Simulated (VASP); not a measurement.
# GaN in VASP: single point with PBE+D3(BJ)

Aim: the single point of GaN with PBE+D3(BJ).

All numbers are computed with VASP 6.6.1; they aren't measurements. Logs are shortened: lines on timing, memory, paths and dates and some standing lists are left out, and cuts for length are marked.

**1. The cell of the first run**

The cell holds a slab with vacuum, 4 atoms: a = 3.207 Å, b = 3.207 Å, c = 17.500 Å, α = 90.00°, β = 90.00°, γ = 120.00°.

**2. Single point, PBE+D3(BJ) (layers slid over each other)**

File INCAR:

```
ALGO     = Normal         # electronic algorithm
DIPOL    = 0.5 0.5 0.374
EDIFF    = 1E-6           # SCF threshold, eV
ENCUT    = 520            # plane-wave cutoff, eV
GGA      = PE             # functional
GGA_COMPAT= F            
IDIPOL   = 3            
ISIF     = 2              # what is computed and relaxed
ISMEAR   = 0              # smearing method
IVDW     = 12             # dispersion correction
LASPH    = T              # aspherical terms in the spheres
LCHARG   = F              # write CHGCAR
LDIPOL   = T            
LREAL    = F              # projectors in reciprocal space
LWAVE    = F              # write WAVECAR
NBANDS   = 26             # bands
NELM     = 120            # most SCF steps
NELMDL   = -8           
PREC     = Accurate       # precision mode
SIGMA    = 0.05           # smearing width, eV
```

File KPOINTS:

```
k-points
0
Gamma
  9 9 1
```

File POSCAR:

```
GaN
1.0
    3.2065728721      0.0000000000      0.0000000000
   -1.6032864360      2.7769735663      0.0000000000
    0.0000000000      0.0000000000     17.5000000000
Ga N
2 2
Direct
    0.3333333333      0.6666666667      0.2571428571
    0.5000000000      1.3333333333      0.4914285714
    0.6666666667      0.3333333333      0.2571428571
    0.8333333333      1.0000000000      0.4914285714
```

Potentials or basis: VASP PAW PBE potentials, release 64 (Ga_d, N).

Run with:

```sh
cat potpaw_PBE.64/Ga_d/POTCAR potpaw_PBE.64/N/POTCAR > POTCAR
mpirun -np 1 vasp_std > vasp.out
```

OUTCAR:

```text
EDIFF = 1E-6
   ENCUT = 520
   GGA = PE
   ISIF = 2
   ISMEAR = 0
   IVDW = 12
   LASPH = T
   LREAL = F
   NELM = 120
   NELMDL = -8
   PREC = Accurate
 IVDW          = 12

 ion  position               nearest neighbor table
   1  0.333  0.667  0.257-   3 1.85   3 1.85   3 1.85
   2  0.500  0.333  0.491-   4 1.85   4 1.85   4 1.85
   3  0.667  0.333  0.257-   1 1.85   1 1.85   1 1.85
   4  0.833  0.000  0.491-   2 1.85   2 1.85   2 1.85

  LATTYP: Found a hexagonal cell.
 ALAT       =     3.2065728721
 C/A-ratio  =     5.4575400897

  Lattice vectors:

 A1 = (   3.2065728721,   0.0000000000,   0.0000000000)
 A2 = (  -1.6032864360,   2.7769735663,   0.0000000000)
 A3 = (   0.0000000000,   0.0000000000,  17.5000000000)

Analysis of symmetry for initial positions (statically):
=====================================================================
 Subroutine PRICEL returns:
 Original cell was already a primitive cell.

 Routine SETGRP: Setting up the symmetry group for a
 hexagonal supercell.

 Subroutine GETGRP returns: Found  1 space group operations
 (whereof  1 operations were pure point group operations)
 out of a pool of 24 trial point group operations.

The static configuration has the point symmetry C_1 .

Analysis of symmetry for dynamics (positions and initial velocities):
=====================================================================
 Subroutine PRICEL returns:
 Original cell was already a primitive cell.

 Routine SETGRP: Setting up the symmetry group for a
 hexagonal supercell.

 Subroutine GETGRP returns: Found  1 space group operations
 (whereof  1 operations were pure point group operations)
 out of a pool of 24 trial point group operations.

The dynamic configuration has the point symmetry C_1 .

 Subroutine INISYM returns: Found  1 space group operations
 (whereof  1 operations are pure point group operations),
 and found     1 'primitive' translations

----------------------------------------------------------------------------------------

                                     Primitive cell

  volume of cell :     155.8299

  direct lattice vectors                    reciprocal lattice vectors
     3.206572872  0.000000000  0.000000000     0.311859434  0.180052128  0.000000000
    -1.603286436  2.776973566  0.000000000     0.000000000  0.360104256  0.000000000
     0.000000000  0.000000000 17.500000000     0.000000000  0.000000000  0.057142857

  length of vectors
     3.206572872  3.206572872 17.500000000     0.360104256  0.360104256  0.057142857

  position of ions in fractional coordinates (direct lattice)
     0.333333333  0.666666667  0.257142857
     0.500000000  0.333333333  0.491428571
[... 92 lines left out ...]
   NELECT =      36.0000    total number of electrons
   NUPDOWN=      -1.0000    fix difference up-down
   EMIN   =  10.00;   EMAX   =-10.00  energy-range for DOS
   EFERMI =   0.00;   METHOD = LEGACY
   ISMEAR =     0;   SIGMA  =   0.05  broadening in eV -4-tet -1-fermi 0-gaus
   EFERMI_NEDOS =   21; number of points for ismear=-14 and -15
   IALGO  =     38    algorithm
   IMIX   =      4    mixing-type and parameters
     AMIX     =   0.40;   BMIX     =  1.00
     AMIX_MAG =   1.60;   BMIX_MAG =  1.00
  volume/ion in A,a.u.               =      38.96       262.90
  Fermi-wavevector in a.u.,A,eV,Ry     =   1.004520  1.898268 13.729107  1.009061
  Thomas-Fermi vector in A             =   2.137141
   LORBIT       =      0    0 simple, 1 ext, 2 COOP (PROOUT), +10 PAW based schemes
   GGA     = PE    functional components
   LHFCALC =     F    Hartree Fock is set to
   AEXX    =    0.0000 exact exchange contribution
   IVDW    =    12    specifies the selected vdW correction
   LEPSILON=     F    determine dielectric tensor
   LRPA    =     F    only Hartree local field effects (RPA)
 non-spin polarized calculation
 Gauss-broadening in eV      SIGMA  =   0.05
  energy-cutoff  :      520.00
  volume of cell :      155.83
 maximum number of plane-waves:      4254
   NGX = 11   NGY = 11   NGZ = 65

 dipolmoment           0.000000      0.000000     -0.000034 electrons x Angstroem

 number of electron      35.9999985 magnetization

 dipolmoment           0.000000      0.000000      0.002773 electrons x Angstroem

 Free energy of the ion-electron system (eV)
  ---------------------------------------------------
  ext. energy  EPLUGINS =         0.00000000
  ---------------------------------------------------
  free energy    TOTEN  =       -22.92570417 eV

  energy without entropy =      -22.92570417  energy(sigma->0) =      -22.92570417

 E-fermi :  -1.9695     XC(G=0):  -4.5585

 val. band max:       -2.2569251979   @ k =   0.3333   0.3333   0.0000
 cond. band min:      -0.4059382810   @ k =   0.0000   0.0000   0.0000
 fundamental gap:      1.8509869170
 Fermi energy:        -1.9694651586

 k-point     1 :       0.0000    0.0000    0.0000
  band No.  band energies     occupation
      1     -17.6059      2.00000
      2     -17.5505      2.00000
      3     -15.6771      2.00000
      4     -15.6770      2.00000
      5     -15.6237      2.00000
      6     -15.6236      2.00000
[... 685 lines left out ...]
     25       6.3699      0.00000
     26       7.0116      0.00000

 [... further k-points ...]

------------------------ aborting loop because EDIFF is reached ----------------------------------------

 vacuum level on the upper side and lower side of the slab       (xc-potential included)        -0.195        -0.251

 Edisp (eV)   -0.47283

 E8    (eV) :    -0.1958

  FORCE on cell =-STRESS in cart. coord.  units (eV):
  Direction    XX          YY          ZZ          XY          YZ          ZX
  --------------------------------------------------------------------------------------
  -------------------------------------------------------------------------------------
  Total      -0.18186    -0.16688    -0.41575    -0.03923    -0.02988     0.05115
  in kB      -1.86981    -1.71581    -4.27461    -0.40332    -0.30722     0.52586
  external pressure =       -2.62 kB  Pullay stress =        0.00 kB

 VOLUME and BASIS-vectors are now :
 -----------------------------------------------------------------------------
  energy-cutoff  :      520.00
  volume of cell :      155.83
      direct lattice vectors                 reciprocal lattice vectors
     3.206572872  0.000000000  0.000000000     0.311859434  0.180052128  0.000000000
    -1.603286436  2.776973566  0.000000000     0.000000000  0.360104256  0.000000000
     0.000000000  0.000000000 17.500000000     0.000000000  0.000000000  0.057142857

 POSITION                                       TOTAL-FORCE (eV/Angst)
 -----------------------------------------------------------------------------------
     -0.00000      1.85132      4.50000         0.004852      0.003263      0.081778
      1.06886      0.92566      8.60000         0.010757     -0.000240     -0.087652
      1.60329      0.92566      4.50000        -0.017280      0.004006      0.012733
      2.67214      0.00000      8.60000         0.001671     -0.007029     -0.006859
 -----------------------------------------------------------------------------------
    total drift:                                0.000162     -0.000003      0.000678

  FREE ENERGIE OF THE ION-ELECTRON SYSTEM (eV)
  ---------------------------------------------------
  free  energy   TOTEN  =       -23.3985304075 eV

  energy  without entropy=      -23.3985304075  energy(sigma->0) =      -23.39853041

 vacuum level on the upper side and lower side of the slab         2.885         2.835
```

Wall time 7.5 min (1 thread of Intel Xeon 8259CL, shared host); peak memory 0.34 GiB.

What came out:

- Free energy: -23.3985 eV
- Largest force: 0.088 eV/Å
- Band gap on the k mesh: 1.85 eV (least direct gap 2.16 eV)
- Dispersion energy per atom: -0.118 eV

Forces on the atoms (eV/Å):
```
Ga   0.005  0.003  0.082
Ga   0.011  0.000 -0.088
N   -0.017  0.004  0.013
N    0.002 -0.007 -0.007
```

Levels at points of the mesh, in eV from the valence-band top:
```tsv
k point	band 15	band 16	band 17	band 18	band 19	band 20	band 21	band 22
(0.00, 0.00, 0.00)	-0.36	-0.36	-0.31	-0.31	1.85	2.66	4.78	5.15
```

Caveat: the cell differs from its parent crystal (layers slid over each other).
